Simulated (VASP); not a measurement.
# CuO in VASP: a series of runs

CuO is run at these levels: r2SCAN, PBEsol+D3(BJ), RPBE; tasks: single point.

Everything below comes from runs of VASP 6.6.1. Logs are shortened: lines on timing, memory, paths and dates and some standing lists are left out, and cuts for length are marked.

## Step 1: The cell of the first run

The typed cell holds 4 atoms: a = 2.878 Å, b = 2.878 Å, c = 5.120 Å, α = 89.97°, β = 89.97°, γ = 89.78°.

## Step 2: Single point, r2SCAN

File POSCAR:

```
CuO
1.0
    2.0324448269     -2.0308742494      0.1588637648
    2.0324448269      2.0308742494      0.1588637648
   -0.3946118121      0.0000000000      5.1045008747
Cu O
2 2
Direct
    0.5000000000      0.0000000000      0.5000000000
    0.0000000000      0.5000000000      0.0000000000
    0.5002593015      0.4997406985      0.7500000000
    0.4997406985      0.5002593015      0.2500000000
```

File INCAR.step1:

```
SYSTEM = CuO
ALGO = Normal ; EDIFF = 1E-5
ENCUT = 900 ; GGA = PE
GGA_COMPAT = .False. ; ISMEAR = -1
LASPH = .True. ; LCHARG = .False.
LREAL = .False. ; LWAVE = .True.
NBANDS = 33 ; NELM = 120
PREC = Accurate ; SIGMA = 0.05
```

File INCAR.step2:

```
SYSTEM = CuO
ALGO = Normal ; EDIFF = 1E-6
ENCUT = 900 ; GGA_COMPAT = .False.
ISIF = 2 ; ISMEAR = -1
ISTART = 1 ; LASPH = .True.
LCHARG = .True. ; LELF = .True.
LMIXTAU = .True. ; LREAL = .False.
LVHAR = .True. ; LWAVE = .False.
METAGGA = R2SCAN ; NBANDS = 33
NELM = 120 ; PREC = Accurate
SIGMA = 0.05
```

File KPOINTS:

```
k-points
0
Gamma
  10 10 5
  0 0 0
```

Potentials or basis: VASP PAW PBE potentials, release 64 (Cu_sv_GW, O).

Command:

```console
$ cat potpaw_PBE.64/Cu_sv_GW/POTCAR potpaw_PBE.64/O/POTCAR > POTCAR
$ cp INCAR.step1 INCAR
$ mpirun -np 1 vasp_std > vasp.out
$ cp INCAR.step2 INCAR
$ mpirun -np 1 vasp_std > vasp.out
```

OUTCAR:

```text
SYSTEM = CuO
   EDIFF = 1E-6
   ENCUT = 900
   ISIF = 2
   ISMEAR = -1
   ISTART = 1
   LASPH = .True.
   LREAL = .False.
   METAGGA = R2SCAN
   NELM = 120
   PREC = Accurate

 ion  position               nearest neighbor table
   1  0.500  0.000  0.500-   4 1.93   3 1.93   4 1.93   3 1.93
   2  0.000  0.500  0.000-   3 1.93   4 1.93   4 1.93   3 1.93
   3  0.500  0.500  0.750-   1 1.93   2 1.93   2 1.93   1 1.93
   4  0.500  0.500  0.250-   2 1.93   1 1.93   2 1.93   1 1.93

  LATTYP: Found a base centered monoclinic cell.
 ALAT       =     4.0772881528
 B/A-ratio  =     0.9961887281
 C/A-ratio  =     1.2556706855
 COS(beta)  =    -0.0008520865

  Lattice vectors:

 A1 = (  -2.0324448269,   2.0308742494,  -0.1588637648)
 A2 = (  -2.0324448269,  -2.0308742494,  -0.1588637648)
 A3 = (  -0.3946118121,   0.0000000000,   5.1045008747)

Analysis of symmetry for initial positions (statically):
=====================================================================
 Subroutine PRICEL returns:
 Original cell was already a primitive cell.

 Routine SETGRP: Setting up the symmetry group for a
 base centered monoclinic supercell.

 Subroutine GETGRP returns: Found  4 space group operations
 (whereof  2 operations were pure point group operations)
 out of a pool of  4 trial point group operations.

The static configuration has the point symmetry S_2 .
 The point group associated with its full space group is C_2h.

Analysis of symmetry for dynamics (positions and initial velocities):
=====================================================================
 Subroutine PRICEL returns:
 Original cell was already a primitive cell.

 Routine SETGRP: Setting up the symmetry group for a
 base centered monoclinic supercell.

 Subroutine GETGRP returns: Found  4 space group operations
 (whereof  2 operations were pure point group operations)
 out of a pool of  4 trial point group operations.

The dynamic configuration has the point symmetry S_2 .
 The point group associated with its full space group is C_2h.

 Subroutine INISYM returns: Found  4 space group operations
 (whereof  2 operations are pure point group operations),
 and found     1 'primitive' translations

----------------------------------------------------------------------------------------

                                     Primitive cell

  volume of cell :      42.3937

  direct lattice vectors                    reciprocal lattice vectors
     2.032444827 -2.030874249  0.158863765     0.244531535 -0.246199389  0.018903911
     2.032444827  2.030874249  0.158863765     0.244531535  0.246199389  0.018903911
    -0.394611812  0.000000000  5.104500875    -0.015220763  0.000000000  0.194728874

  length of vectors
     2.877589249  2.877589249  5.119731210     0.347515710  0.347515710  0.195322825

  position of ions in fractional coordinates (direct lattice)
     0.500000000  0.000000000  0.500000000
     0.000000000  0.500000000  1.000000000
     0.500259302  0.499740698  0.750000000
     0.499740698  0.500259302  0.250000000

  ion indices of the primitive-cell ions
   primitive index   ion index
                 1           1
                 2           2
                 3           3
                 4           4

----------------------------------------------------------------------------------------

 KPOINTS: k-points

Automatic generation of k-mesh.
 Grid dimensions read from file:
 generate k-points for:   10   10    5

 Generating k-lattice:

  Cartesian coordinates                     Fractional coordinates (reciprocal lattice)
     0.024453154 -0.024619939  0.001890391     0.100000000  0.000000000  0.000000000
     0.024453154  0.024619939  0.001890391     0.000000000  0.100000000  0.000000000
    -0.003044153  0.000000000  0.038945775    -0.000000000 -0.000000000  0.200000000

  Length of vectors
     0.034751571  0.034751571  0.039064565

  Shift w.r.t. Gamma in fractional coordinates (k-lattice)
     0.000000000  0.000000000  0.000000000

 Subroutine IBZKPT returns following result:
 ===========================================

 Found    141 irreducible k-points:

 Following reciprocal coordinates:
            Coordinates               Weight
  0.000000  0.000000  0.000000      1.000000
  0.100000 -0.000000 -0.000000      4.000000
  0.200000 -0.000000 -0.000000      4.000000
  0.300000 -0.000000  0.000000      4.000000
  0.400000  0.000000  0.000000      4.000000
  0.500000  0.000000 -0.000000      2.000000
[... 16 lines left out ...]
  0.300000  0.300000  0.000000      2.000000
  0.400000  0.300000  0.000000      4.000000
 [... further k-points ...]
   k-points           NKPTS =    141   k-points in BZ     NKDIM =    141   number of bands    NBANDS=     33
   number of dos      NEDOS =    301   number of ions     NIONS =      4
   total plane-waves  NPLWV =  39200
   dimension x,y,z NGX =    28 NGY =   28 NGZ =   50
   dimension x,y,z NGXF=    56 NGYF=   56 NGZF=  100
[... 31 lines left out ...]
   IMIX   =      4    mixing-type and parameters
     AMIX     =   0.40;   BMIX     =  1.00
     AMIX_MAG =   1.60;   BMIX_MAG =  1.00
  volume/ion in A,a.u.               =      10.60        71.52
  Fermi-wavevector in a.u.,A,eV,Ry     =   1.729674  3.268611 40.705549  2.991773
  Thomas-Fermi vector in A             =   2.804375
   LORBIT       =      0    0 simple, 1 ext, 2 COOP (PROOUT), +10 PAW based schemes
   METAGGA = R2SCAN    functional components
   LHFCALC =     F    Hartree Fock is set to
   AEXX    =    0.0000 exact exchange contribution
   IVDW    =     0    specifies the selected vdW correction
   LEPSILON=     F    determine dielectric tensor
   LRPA    =     F    only Hartree local field effects (RPA)
 non-spin polarized calculation
  energy-cutoff  :      900.00
  volume of cell :       42.39
 maximum number of plane-waves:      2625
   NGX = 15   NGY = 15   NGZ = 25

 number of electron      50.0000037 magnetization

 Free energy of the ion-electron system (eV)
  ---------------------------------------------------
  ext. energy  EPLUGINS =         0.00000000
  ---------------------------------------------------
  free energy    TOTEN  =       -36.73664078 eV

  energy without entropy =      -36.71576448  energy(sigma->0) =      -36.72620263

 E-fermi :   5.2878     XC(G=0): -12.6665

 val. band max:        5.2866836874   @ k =  -0.4000   0.5000   0.4000
 cond. band min:       5.2878224623   @ k =   0.5000   0.4000   0.4000
 fundamental gap:      0.0011387749
 Fermi energy:         5.2878101090

 k-point     1 :       0.0000    0.0000    0.0000
  band No.  band energies     occupation
      1    -111.5216      2.00000
      2    -111.5212      2.00000
      3     -67.4589      2.00000
      4     -67.4589      2.00000
      5     -67.4316      2.00000
      6     -67.4248      2.00000
[... 25 lines left out ...]
     32      20.7195      0.00000
     33      21.3058      0.00000

 k-point     2 :       0.1000   -0.0000   -0.0000
  band No.  band energies     occupation
      1    -111.5215      2.00000
      2    -111.5212      2.00000
      3     -67.4604      2.00000
      4     -67.4589      2.00000
      5     -67.4313      2.00000
      6     -67.4248      2.00000
[... 25 lines left out ...]
     32      20.9091      0.00000
     33      21.2336      0.00000

 k-point     3 :       0.2000   -0.0000   -0.0000
  band No.  band energies     occupation
      1    -111.5213      2.00000
      2    -111.5210      2.00000
      3     -67.4641      2.00000
      4     -67.4587      2.00000
      5     -67.4305      2.00000
      6     -67.4250      2.00000
[... 25 lines left out ...]
     32      21.1344      0.00000
     33      21.3500      0.00000

 k-point     4 :       0.3000   -0.0000    0.0000
  band No.  band energies     occupation
      1    -111.5211      2.00000
      2    -111.5208      2.00000
      3     -67.4687      2.00000
      4     -67.4584      2.00000
      5     -67.4294      2.00000
      6     -67.4253      2.00000
[... 673 lines left out ...]
     32      18.0132      0.00000
     33      21.7570      0.00000

 k-point    23 :       0.3000    0.3000    0.0000
  band No.  band energies     occupation
      1    -111.5205      2.00000
      2    -111.5204      2.00000
      3     -67.4692      2.00000
      4     -67.4670      2.00000
      5     -67.4276      2.00000
      6     -67.4252      2.00000
[... 25 lines left out ...]
     32      17.9392      0.00000
     33      20.8167      0.00000

 k-point    24 :       0.4000    0.3000    0.0000
  band No.  band energies     occupation
      1    -111.5203      2.00000
      2    -111.5202      2.00000
      3     -67.4722      2.00000
      4     -67.4675      2.00000
      5     -67.4267      2.00000
      6     -67.4254      2.00000
[... 25 lines left out ...]
     32      18.2193      0.00000
     33      19.6602      0.00000

 [... further k-points ...]

------------------------ aborting loop because EDIFF is reached ----------------------------------------

  FORCE on cell =-STRESS in cart. coord.  units (eV):
  Direction    XX          YY          ZZ          XY          YZ          ZX
  --------------------------------------------------------------------------------------
  -------------------------------------------------------------------------------------
  Total        0.4692830      0.4779207      0.4890531      0.0000000      0.0000000     -0.0022258
  in kB       17.7355219     18.0619628     18.4826885      0.0000000      0.0000000     -0.0841196
  external PRESSURE =      18.0933911 kB  Pullay stress =       0.0000000 kB

 VOLUME and BASIS-vectors are now :
 -----------------------------------------------------------------------------
  energy-cutoff  :      900.00
  volume of cell :       42.39
      direct lattice vectors                 reciprocal lattice vectors
     2.032444827 -2.030874249  0.158863765     0.244531535 -0.246199389  0.018903911
     2.032444827  2.030874249  0.158863765     0.244531535  0.246199389  0.018903911
    -0.394611812  0.000000000  5.104500875    -0.015220763  0.000000000  0.194728874

 POSITION                                       TOTAL-FORCE (eV/Angst)
 -----------------------------------------------------------------------------------
      0.81892     -1.01544      2.63168         0.000000      0.000000     -0.000000
      1.01622      1.01544      0.07943         0.000000      0.000000     -0.000000
      1.73649     -0.00105      3.98724        -0.000000      0.000159      0.000000
      1.93379      0.00105      1.43499        -0.000000     -0.000159     -0.000000
 -----------------------------------------------------------------------------------
    total drift:                               -0.000000      0.000000      0.000000

  FREE ENERGIE OF THE ION-ELECTRON SYSTEM (eV)
  ---------------------------------------------------
  free  energy   TOTEN  =       -36.7366407785 eV

  energy  without entropy=      -36.7157644804  energy(sigma->0) =      -36.72620263
```

It took 11 min on 1 thread of Intel Xeon 6975P-C (Granite Rapids), shared host; peak memory 0.52 GiB.

Results:

* Free energy: -36.7366 eV
* Pressure: 1.8 GPa
* Band gap on the k mesh: zero (bands 25 and 26 overlap by 0.95 eV)

Levels at points of the mesh, in eV from the Fermi level:
```csv
k point,band 23,band 24,band 25,band 26,band 27,band 28
"(0.00, 0.00, 0.00)",-2.61,-2.28,0.69,0.70,1.78,6.57
"(0.50, 0.00, 0.00)",-1.80,-1.76,0.25,0.48,3.81,6.42
"(0.50, 0.50, 0.00)",-1.58,-1.40,-1.40,1.24,2.23,7.44
```

Caveat: the PAW data sets were made with another functional, which shifts forces and pressure a little; semilocal functionals often make such compounds metallic where correlation or magnetic order opens a gap, which also shifts bond lengths.

## Step 3: Single point, PBEsol+D3(BJ)

This run uses another cell than the first one, of 10.43 Å³/atom.

File INCAR:

```
SYSTEM = CuO
PREC = Accurate ; ENCUT = 1340
EDIFF = 1E-6 ; ISMEAR = -1
SIGMA = 0.05 ; LREAL = .False.
LASPH = .True. ; NELM = 120
ALGO = Normal ; ISIF = 2
LWAVE = .False. ; LCHARG = .False.
GGA = PS ; IVDW = 12
NBANDS = 33 ; GGA_COMPAT = .False.
```

File KPOINTS:

```
Automatic mesh
0
Gamma
  10 10 5
  0 0 0
```

File POSCAR:

```
CuO
1.0
    2.0258930551     -2.0185469410      0.1576774117
    2.0258930551      2.0185469410      0.1576774117
   -0.3947959544      0.0000000000      5.0700278665
Cu O
2 2
Direct
    0.5000000000      0.0000000000      0.5000000000
    0.0000000000      0.5000000000      0.0000000000
    0.5000691595      0.4999308405      0.7500000000
    0.4999308405      0.5000691595      0.2500000000
```

Potentials or basis: VASP PAW PBE potentials, release 64 (Cu_sv_GW, O_h).

Command:

```console
$ cat potpaw_PBE.64/Cu_sv_GW/POTCAR potpaw_PBE.64/O_h/POTCAR > POTCAR
$ mpirun -np 1 vasp_std > vasp.out
```

Run time: 17 min. Hardware: 1 thread of Intel Xeon Platinum 8275CL at 3.00GHz (Skylake/Cascade Lake), shared host; peak memory 0.85 GiB.

Results (log left out):

```yaml
Free_energy: -22.5881 eV
Pressure: -0.4 GPa
Band_gap_on_the_k_mesh: zero (bands 25 and 26 overlap by 0.98 eV)
Dispersion_energy_per_atom: -0.228 eV
```

Stress tensor (GPa, compression positive):
```
-0.43  0.00  0.01
 0.00 -0.37  0.00
 0.01  0.00 -0.31
```

Levels at points of the mesh, in eV from the Fermi level:
```tsv
k point	band 23	band 24	band 25	band 26	band 27	band 28
(0.00, 0.00, 0.00)	-2.43	-2.07	0.71	0.73	1.50	6.01
(0.50, 0.00, 0.00)	-1.66	-1.60	0.25	0.48	3.36	6.02
(0.50, 0.50, 0.00)	-1.62	-1.23	-1.23	1.23	1.78	7.06
```

Caveat: the PAW data sets were made with another functional, which shifts forces and pressure a little; semilocal functionals often make such compounds metallic where correlation or magnetic order opens a gap, which also shifts bond lengths. With open d or f shells a metallic result of PBEsol can be an artefact of self-interaction; +U or a hybrid may open a gap.

## Step 4: Single point, PBEsol+D3(BJ)

This run uses another cell than the first one, of 10.43 Å³/atom.

File INCAR:

```
ALGO = Normal ; EDIFF = 1E-6
ENCUT = 820 ; GGA = PS
GGA_COMPAT = False ; ISIF = 2
ISMEAR = -1 ; IVDW = 12
LASPH = True ; LCHARG = True
LELF = True ; LREAL = False
LVHAR = True ; LWAVE = False
NBANDS = 33 ; NELM = 120
PREC = Accurate ; SIGMA = 0.05
```

File KPOINTS:

```
k-points
0
Gamma
  10 10 5
```

File POSCAR:

```
CuO
1.0
    2.0258930703     -2.0185469303      0.1576773955
    2.0258930703      2.0185469303      0.1576773955
   -0.3947959949      0.0000000000      5.0700278628
Cu O
2 2
Direct
    0.5000000000      0.0000000000      0.5000000000
    0.0000000000      0.5000000000      0.0000000000
    0.5000691559      0.4999308441      0.7500000000
    0.4999308441      0.5000691559      0.2500000000
```

Potentials or basis: VASP PAW PBE potentials, release 64 (Cu_sv_GW, O).

Command:

```console
$ cat potpaw_PBE.64/Cu_sv_GW/POTCAR potpaw_PBE.64/O/POTCAR > POTCAR
$ mpirun -np 1 vasp_std > vasp.out
```

Wall time 7.3 min (1 thread of Intel Xeon Platinum 8259CL at 2.50GHz (Skylake/Cascade Lake), shared host); peak memory 0.47 GiB.

It converged, with:

* Free energy: -22.5808 eV
* Pressure: -0.8 GPa
* Band gap on the k mesh: zero (bands 25 and 26 overlap by 0.98 eV)
* Dispersion energy per atom: -0.228 eV

Stress tensor (GPa, compression positive):
```
-0.86  0.00  0.01
 0.00 -0.80  0.00
 0.01  0.00 -0.73
```

Levels at points of the mesh, in eV from the Fermi level:
```tsv
k point	band 23	band 24	band 25	band 26	band 27	band 28
(0.00, 0.00, 0.00)	-2.43	-2.07	0.71	0.73	1.50	6.01
(0.50, 0.00, 0.00)	-1.66	-1.60	0.25	0.48	3.36	6.02
(0.50, 0.50, 0.00)	-1.62	-1.23	-1.23	1.23	1.78	7.06
```

Caveat: the PAW data sets were made with another functional, which shifts forces and pressure a little; semilocal functionals often make such compounds metallic where correlation or magnetic order opens a gap, which also shifts bond lengths. With open d or f shells a metallic result of PBEsol can be an artefact of self-interaction; +U or a hybrid may open a gap.

## Step 5: Single point, RPBE

This run uses another cell than the first one, of 11.61 Å³/atom.

File INCAR:

```
PREC     = Accurate       # precision mode
ENCUT    = 820            # plane-wave cutoff, eV
EDIFF    = 1E-6           # SCF threshold, eV
ISMEAR   = -1             # smearing method
SIGMA    = 0.05           # smearing width, eV
LREAL    = F              # projectors in reciprocal space
LASPH    = T              # aspherical terms in the spheres
NELM     = 120            # most SCF steps
ALGO     = Normal         # electronic algorithm
ISIF     = 2              # what is computed and relaxed
LWAVE    = F              # write WAVECAR
LCHARG   = F              # write CHGCAR
GGA      = RP             # functional
NBANDS   = 33             # bands
GGA_COMPAT= F
```

File KPOINTS:

```
Automatic mesh
0
Gamma
  10 10 5
```

File POSCAR:

```
CuO
1.0
    2.1101287905     -2.1132453456      0.1658304222
    2.1101287905      2.1132453456      0.1658304222
   -0.4077625504      0.0000000000      5.1758416663
Cu O
2 2
Direct
    0.5000000000      0.0000000000      0.5000000000
    0.0000000000      0.5000000000      0.0000000000
    0.4999445185      0.5000554815      0.7500000000
    0.5000554815      0.4999445185      0.2500000000
```

Command:

```console
$ cat potpaw_PBE.64/Cu_sv_GW/POTCAR potpaw_PBE.64/O/POTCAR > POTCAR
$ mpirun -np 1 vasp_std > vasp.out
```

Wall time 8.9 min (1 thread of Intel Xeon 6975P-C (Granite Rapids), shared host); peak memory 0.5 GiB.

Results (log left out):

```yaml
Free_energy: -18.2066 eV
Pressure: -0.7 GPa
Band_gap_on_the_k_mesh: zero (bands 25 and 26 overlap by 0.88 eV)
```

Levels at points of the mesh, in eV from the Fermi level:
| k point | band 22 | band 23 | band 24 | band 25 | band 26 | band 27 | band 28 | band 29 |
| --- | --- | --- | --- | --- | --- | --- | --- | --- |
| (0.00, 0.00, 0.00) | -2.24 | -2.15 | -1.77 | 0.66 | 0.67 | 1.32 | 6.07 | 7.14 |
| (0.50, 0.00, 0.00) | -1.78 | -1.48 | -1.42 | 0.22 | 0.48 | 3.88 | 5.72 | 6.26 |
| (0.50, 0.50, 0.00) | -2.22 | -1.54 | -1.15 | -1.15 | 1.08 | 2.30 | 7.22 | 9.55 |

Caveat: the PAW data sets were made with another functional, which shifts forces and pressure a little; semilocal functionals often make such compounds metallic where correlation or magnetic order opens a gap, which also shifts bond lengths. With open d or f shells a metallic result of RPBE can be an artefact of self-interaction; +U or a hybrid may open a gap.

## Step 6: The runs side by side

| level | potentials or basis | cell | cutoff (eV) | gap on the mesh (eV) | pressure (GPa) |
| --- | --- | --- | --- | --- | --- |
| r2SCAN | VASP PAW PBE potentials, release 64 (Cu_sv_GW, O) | a = 2.878, b = 2.878, c = 5.120 Å, angles 90.0, 90.0, 89.8°, 4 atoms, atomic positions A | 900 | none | 1.8 |
| PBEsol+D3(BJ) | VASP PAW PBE potentials, release 64 (Cu_sv_GW, O_h) | a = 2.864, b = 2.864, c = 5.085 Å, angles 90.0, 90.0, 89.6°, 4 atoms, atomic positions B | 1340 | none | -0.4 |
| PBEsol+D3(BJ) | VASP PAW PBE potentials, release 64 (Cu_sv_GW, O) | a = 2.864, b = 2.864, c = 5.085 Å, angles 90.0, 90.0, 89.6°, 4 atoms, atomic positions B | 820 | none | -0.8 |
| RPBE | VASP PAW PBE potentials, release 64 (Cu_sv_GW, O) | a = 2.991, b = 2.991, c = 5.192 Å, angles 90.0, 90.0, 89.9°, 4 atoms, atomic positions B | 820 | none | -0.7 |

Alike in all rows: task single point; no spin polarisation; k mesh 10 × 10 × 5; smearing fermi-dirac 0.05 eV.

Caveats: the PAW data sets were made with another functional, which shifts forces and pressure a little; semilocal functionals often make such compounds metallic where correlation or magnetic order opens a gap, which also shifts bond lengths.

Total energies depend on the potentials used, so only differences within one code and one set of settings carry meaning.

The gap in the log of VASP goes by the Fermi energy; the results here count the filled bands.